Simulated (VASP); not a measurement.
Runs of VASP 6.6.1 on NiO. The structure is that of space group F-43m (No. 216), or close to it. The cells are those of the table. 

```csv
level,cell,share of exact exchange,screening parameter,gap on the mesh (eV),pressure (GPa),moment (μB)
r2SCAN0,"a = 2.916 Å, angles 60.0°, 2 atoms",0.25,-,none,61.9,2.00
r2SCANh,"a = 2.916 Å, angles 60.0°, 2 atoms",0.1,-,none,63.0,2.00
PBEsol-based screened hybrid with 25 % exact exchange,"a = 3.109 Å, angles 60.0°, 2 atoms",0.25,0.207 1/Å,none,0.6,2.00
HSE06,"a = 2.916 Å, angles 60.0°, 2 atoms",0.25,0.2079 1/Å,none,(b),2.00
PBE-based screened hybrid with 25 % exact exchange,"a = 2.916 Å, angles 60.0°, 2 atoms",0.25,0.3 1/Å,none,(a),2.00
r2SCAN50,"a = 2.916 Å, angles 60.0°, 2 atoms",0.5,-,none,58.3,2.00
HF,"a = 2.916 Å, angles 60.0°, 2 atoms",1,-,5.42,(c),2.00
PBEsol-based screened hybrid with 25 % exact exchange,"a = 2.916 Å, angles 60.0°, 2 atoms",0.25,0.207 1/Å,none,56.4,2.00
```

Alike in all rows: task single point; potentials or basis VASP PAW PBE potentials, release 64 (Ni, O); spin collinear, ferromagnetic start; k mesh 6 × 6 × 6; cutoff (eV) 520; smearing fermi-dirac 0.05 eV.

Problem. Estimate the missing entries.

Solution. (a) 64.7; (b) 64.6; (c) 79.4.

Caveats: all runs use coarse meshes; the PAW data sets were made with another functional, which shifts forces and pressure a little; a cell with one magnetic atom can't hold antiferromagnetic order, which such compounds often take.

A k mesh can miss the band edges.

A gap of «none» marks levels without a gap at the run's occupations.

Cost: 8 timed runs behind this (inputs of 2 atoms) needed 16 to 40 min of wall time each (median 33 min), on 2 MPI ranks of AMD EPYC 9R45 (Zen 5) or Intel Xeon Platinum 8259CL (Skylake/Cascade Lake). For example: r2SCANh single point, 19 min; HF single point, 26 min; HSE06 single point, 32 min; r2SCAN50 single point, 33 min; r2SCAN0 single point, 38 min. Launch command: `mpirun -np 2 vasp_std > vasp.out`. Each time covers all that its run computed. The hosts were shared with other jobs.
